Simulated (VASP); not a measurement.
# SiHC (P-6m2) in VASP: notebook

Runs on SiHC. Level: PBE. Tasks: single point.

Everything below comes from runs of VASP 6.6.1. Logs are shortened: lines on timing, memory, paths and dates and some standing lists are left out, and cuts for length are marked.

## 1. The cell of the first run

Symmetry: P-6m2, No. 187, hexagonal system. The conventional cell has a = 3.644 Å, b = 3.644 Å, c = 3.191 Å, α = 90.00°, β = 90.00°, γ = 120.00°. Within 3.5 Å of Si (site symmetry -6m2) lie 6 C at 2.64 Å and 6 H at 2.64 Å and 2 Si at 3.19 Å. Within 2.8 Å of H (site symmetry -6m2) lie 3 C at 2.10 Å and 6 Si at 2.64 Å. Within 2.8 Å of C (site symmetry -6m2) lie 3 H at 2.10 Å and 6 Si at 2.64 Å.

The cell was generated, and may not be a known phase.

## 2. Single point, PBE, collinear spin

The input, INCAR:

```
SYSTEM = SiHC
  ALGO = Normal
  EDIFF = 1E-6
  ENCUT = 600
  GGA = PE
  GGA_COMPAT = .FALSE.
  ISIF = 2
  ISMEAR = 0
  ISPIN = 2
  LASPH = .TRUE.
  LCHARG = .FALSE.
  LORBIT = 11
  LREAL = .FALSE.
  LWAVE = .FALSE.
  MAGMOM = 0 0 1
  NBANDS = 16
  NELM = 200
  PREC = Accurate
  SIGMA = 0.1
```

The input, KPOINTS:

```
k-points
0
G
  6 6 6
  0 0 0
```

The input, POSCAR:

```
SiHC
1.0
    3.6439270100      0.0000000000      0.0000000000
   -1.8219635100      3.1557333600      0.0000000000
    0.0000000000      0.0000000000      3.1906017500
Si H C
1 1 1
Direct
    0.3333333300      0.6666666700      0.0000000000
    0.0000000000      0.0000000000      0.5000000000
    0.6666666700      0.3333333300      0.5000000000
```

Potentials or basis: VASP PAW PBE potentials, release 64 (Si, H, C).

Run with:

```console
cat potpaw_PBE.64/Si/POTCAR potpaw_PBE.64/H/POTCAR potpaw_PBE.64/C/POTCAR > POTCAR
mpirun -np 1 vasp_std > vasp.out
```

OUTCAR:

```text
SYSTEM = SiHC
   EDIFF = 1E-6
   ENCUT = 600
   GGA = PE
   ISIF = 2
   ISMEAR = 0
   ISPIN = 2
   LASPH = .TRUE.
   LORBIT = 11
   LREAL = .FALSE.
   NELM = 200
   PREC = Accurate

 ion  position               nearest neighbor table
   1  0.333  0.667  0.000-
   2  0.000  0.000  0.500-
   3  0.667  0.333  0.500-

  LATTYP: Found a hexagonal cell.
 ALAT       =     3.6439270100
 C/A-ratio  =     0.8755943084

  Lattice vectors:

 A1 = (   3.6439270100,   0.0000000000,   0.0000000000)
 A2 = (  -1.8219635100,   3.1557333600,   0.0000000000)
 A3 = (   0.0000000000,   0.0000000000,   3.1906017500)

Analysis of symmetry for initial positions (statically):
=====================================================================
 Subroutine PRICEL returns:
 Original cell was already a primitive cell.

 Routine SETGRP: Setting up the symmetry group for a
 hexagonal supercell.

 Subroutine GETGRP returns: Found 12 space group operations
 (whereof 12 operations were pure point group operations)
 out of a pool of 24 trial point group operations.

The static configuration has the point symmetry D_3h.

Analysis of symmetry for dynamics (positions and initial velocities):
=====================================================================
 Subroutine PRICEL returns:
 Original cell was already a primitive cell.

 Routine SETGRP: Setting up the symmetry group for a
 hexagonal supercell.

 Subroutine GETGRP returns: Found 12 space group operations
 (whereof 12 operations were pure point group operations)
 out of a pool of 24 trial point group operations.

The dynamic configuration has the point symmetry D_3h.

Analysis of structural, dynamic, and magnetic symmetry:
=====================================================================
 Subroutine PRICEL returns:
 Original cell was already a primitive cell.

 Routine SETGRP: Setting up the symmetry group for a
 hexagonal supercell.

 Subroutine GETGRP returns: Found 12 space group operations
 (whereof 12 operations were pure point group operations)
 out of a pool of 24 trial point group operations.

The overall configuration has the point symmetry D_3h.

 Subroutine INISYM returns: Found 12 space group operations
 (whereof 12 operations are pure point group operations),
 and found     1 'primitive' translations

----------------------------------------------------------------------------------------

[... 121 lines left out ...]
   AEXX    =    0.0000 exact exchange contribution
   IVDW    =     0    specifies the selected vdW correction
   LEPSILON=     F    determine dielectric tensor
   LRPA    =     F    only Hartree local field effects (RPA)
 spin polarized calculation
 Gauss-broadening in eV      SIGMA  =   0.10
  energy-cutoff  :      600.00
  volume of cell :       36.69
 maximum number of plane-waves:      1239
 NGX is ok and might be reduce to    30

 number of electron       9.0000000 magnetization       0.0025956

 number of electron       9.0000000 magnetization      -0.0001405

 Free energy of the ion-electron system (eV)
  ---------------------------------------------------
  ext. energy  EPLUGINS =         0.00000000
  ---------------------------------------------------
  free energy    TOTEN  =       -11.63315503 eV

  energy without entropy =      -11.62714804  energy(sigma->0) =      -11.63015153

 E-fermi :   4.3398     XC(G=0):  -9.9413

 val. band max:        4.3326760796   @ k =   0.1667   0.1667   0.0000
 cond. band min:       4.3748618916   @ k =   0.5000   0.0000   0.5000
 fundamental gap:      0.0421858120
 Fermi energy:         4.3398293107

 spin component 1

 k-point     1 :       0.0000    0.0000    0.0000
  band No.  band energies     occupation
      1      -8.3996      1.00000
      2       1.1711      1.00000
      3       3.3703      1.00000
      4       3.3703      1.00000
      5       3.6894      1.00000
      6       4.8770      0.00000
[... 435 lines left out ...]
      5       3.8714      1.00000
      6       4.7990      0.00000
[... 8 lines left out ...]
     15      24.2042      0.00000
     16      24.2122      0.00000

 [... further k-points ...]

 spin component 2

 k-point     1 :       0.0000    0.0000    0.0000
  band No.  band energies     occupation
      1      -8.3997      1.00000
      2       1.1710      1.00000
      3       3.3702      1.00000
      4       3.3702      1.00000
      5       3.6891      1.00000
      6       4.8769      0.00000
[... 435 lines left out ...]
      5       3.8713      1.00000
      6       4.7989      0.00000
[... 8 lines left out ...]
     15      24.2042      0.00000
     16      24.2121      0.00000

 [... further k-points ...]

------------------------ aborting loop because EDIFF is reached ----------------------------------------

  FORCE on cell =-STRESS in cart. coord.  units (eV):
  Direction    XX          YY          ZZ          XY          YZ          ZX
  --------------------------------------------------------------------------------------
  -------------------------------------------------------------------------------------
  Total       -6.1622661     -6.1622661     -5.4362867      0.0000000      0.0000000      0.0000000
  in kB     -269.0967537   -269.0967537   -237.3943427      0.0000004      0.0000000      0.0000000
  external PRESSURE =    -258.5292834 kB  Pullay stress =       0.0000000 kB

 VOLUME and BASIS-vectors are now :
 -----------------------------------------------------------------------------
  energy-cutoff  :      600.00
  volume of cell :       36.69
      direct lattice vectors                 reciprocal lattice vectors
     3.643927010  0.000000000  0.000000000     0.274429207  0.158441777  0.000000000
    -1.821963510  3.155733360  0.000000000     0.000000000  0.316883553  0.000000000
     0.000000000  0.000000000  3.190601750     0.000000000  0.000000000  0.313420501

 POSITION                                       TOTAL-FORCE (eV/Angst)
 -----------------------------------------------------------------------------------
     -0.00000      2.10382      0.00000        -0.000000     -0.000000      0.000000
      0.00000      0.00000      1.59530         0.000000     -0.000000      0.000000
      1.82196      1.05191      1.59530         0.000000      0.000000      0.000000
 -----------------------------------------------------------------------------------
    total drift:                               -0.000004      0.000003      0.000000

  FREE ENERGIE OF THE ION-ELECTRON SYSTEM (eV)
  ---------------------------------------------------
  free  energy   TOTEN  =       -11.6331550251 eV

  energy  without entropy=      -11.6271480444  energy(sigma->0) =      -11.63015153

 total charge

# of ion       s       p       d       tot
------------------------------------------
    1        0.910   0.467   0.000   1.377
    2        0.359   0.010   0.000   0.369
    3        0.984   1.067   0.000   2.051
--------------------------------------------------
tot          2.254   1.544   0.000   3.797

 magnetization (x)

# of ion       s       p       d       tot
------------------------------------------
    1       -0.000   0.000   0.000   0.000
    2       -0.000   0.000   0.000  -0.000
    3       -0.000  -0.000   0.000  -0.000
--------------------------------------------------
tot         -0.000  -0.000   0.000  -0.000
```

Run time: 37 s. Hardware: 1 thread of Intel Xeon 8481C, shared host; peak memory 0.19 GiB.

What came out:

* Free energy: -11.6332 eV
* Pressure: -25.9 GPa
* Net moment: 0.00 μB per cell
* Valence electrons inside the program's atomic spheres: Si 1.38; H 0.37; C 2.05

Caveat: the cell stands under tension.

## 3. Single point, PBE

The input, INCAR:

```
SYSTEM = SiHC
  PREC = Accurate
  ENCUT = 600
  EDIFF = 1E-6
  ISMEAR = 0
  SIGMA = 0.1
  LREAL = .FALSE.
  LASPH = .TRUE.
  NELM = 120
  ALGO = Normal
  ISIF = 2
  LWAVE = .FALSE.
  LCHARG = .FALSE.
  GGA = PE
  NBANDS = 12
  GGA_COMPAT = .FALSE.
```

The input, KPOINTS:

```
regular mesh
0
G
  6 6 6
  0 0 0
```

POSCAR is that of step 2.

Potentials or basis: VASP PAW PBE potentials, release 64 (Si, H, C).

Run with:

```console
cat potpaw_PBE.64/Si/POTCAR potpaw_PBE.64/H/POTCAR potpaw_PBE.64/C/POTCAR > POTCAR
mpirun -np 1 vasp_std > vasp.out
```

Wall time 13 s (1 thread of Intel Xeon 8481C, shared host); peak memory 0.16 GiB.

It converged, with:

- Free energy: -11.6332 eV
- Pressure: -25.8 GPa
- Band gap on the k mesh: zero (an odd number of electrons rules out a gap without spin polarisation)

Stress tensor (GPa, compression positive):
```
-26.90   0.00   0.00
  0.00 -26.90   0.00
  0.00   0.00 -23.73
```

Levels at points of the mesh, in eV from the Fermi level:
| k point | band 1 | band 2 | band 3 | band 4 | band 5 | band 6 | band 7 | band 8 | band 9 | band 10 |
| --- | --- | --- | --- | --- | --- | --- | --- | --- | --- | --- |
| (0.00, 0.00, 0.00) | -12.74 | -3.17 | -0.97 | -0.97 | -0.65 | 0.54 | 3.01 | 3.01 | 5.67 | 6.79 |
| (0.50, 0.00, 0.00) | -10.37 | -8.45 | -2.82 | -2.45 | 0.54 | 3.48 | 3.91 | 4.57 | 5.61 | 8.28 |
| (0.00, 0.00, 0.50) | -10.57 | -8.19 | -0.21 | 0.20 | 0.20 | 2.25 | 3.27 | 3.62 | 3.62 | 8.76 |
| (0.50, 0.00, 0.50) | -8.88 | -5.74 | -5.50 | -3.79 | -0.65 | 0.04 | 2.16 | 2.91 | 5.71 | 10.78 |

Caveat: the cell stands under tension; an odd number of electrons without spin polarisation forces a metal; a magnetic or distorted state may lie lower.

The gap in the log of VASP goes by the Fermi energy; the results here count the filled bands.